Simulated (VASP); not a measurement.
Write the native input for VASP 6.6.1 that does the following.

```yaml
Task: single point
Functional: PBE
Potentials_or_basis: VASP PAW PBE potentials, release 64 (Ti_sv, W_sv)
Cutoff: 500 eV
k_mesh: 6 × 6 × 4
Occupations: gaussian, width 0.2 eV
Spin: no spin polarisation
Dipole_correction: no
Further_INCAR_settings: ALGO = Normal; EDIFF = 1e-06; NBANDS = 60
```

The structure of Ti3W lies in POSCAR:

```
Ti3W
1.0
    0.0000000000      0.0000000000     -4.5622987990
    2.3160136876     -4.0114533780      0.0000000000
   -6.9480410629     -4.0114533780      0.0000000000
Ti W
6 2
Direct
    1.0000000000      0.5000000000      0.8333333333
    1.0000000000      0.0000000000      0.3333333333
    0.0000000000      0.0000000000      0.6666666667
    0.0000000000      0.5000000000      0.1666666667
    0.0000000000      0.0000000000      1.0000000000
    0.0000000000      0.5000000000      0.5000000000
    0.5000000000      1.0000000000      1.0000000000
    0.5000000000      0.5000000000      0.5000000000
```

The input as run:

INCAR

```
SYSTEM = Ti3W
PREC = Accurate ; ENCUT = 500
EDIFF = 1E-6 ; ISMEAR = 0
SIGMA = 0.2 ; LREAL = .False.
LASPH = .True. ; NELM = 120
ALGO = Normal ; ISIF = 2
LWAVE = .False. ; LCHARG = .False.
GGA = PE ; NBANDS = 60
GGA_COMPAT = .False.
```

KPOINTS

```
Automatic mesh
0
Gamma
  6 6 4
  0 0 0
```

Potentials or basis: VASP PAW PBE potentials, release 64 (Ti_sv, W_sv).

Run with:

```sh
$ cat potpaw_PBE.64/Ti_sv/POTCAR potpaw_PBE.64/W_sv/POTCAR > POTCAR
$ mpirun -np 1 vasp_std > vasp.out
```

It gave:

- Pressure: 0.0 GPa
- Largest force: 0.010 eV/Å
- Band gap on the k mesh: zero (bands 50 and 51 overlap by 0.33 eV)

Caveat: spin-orbit coupling is left out, which moves the levels of the heavy elements.

Wall time 14 min on 1 thread of Oxide Virtual Turin-like Processor (shared host), peak memory 0.46 GiB.
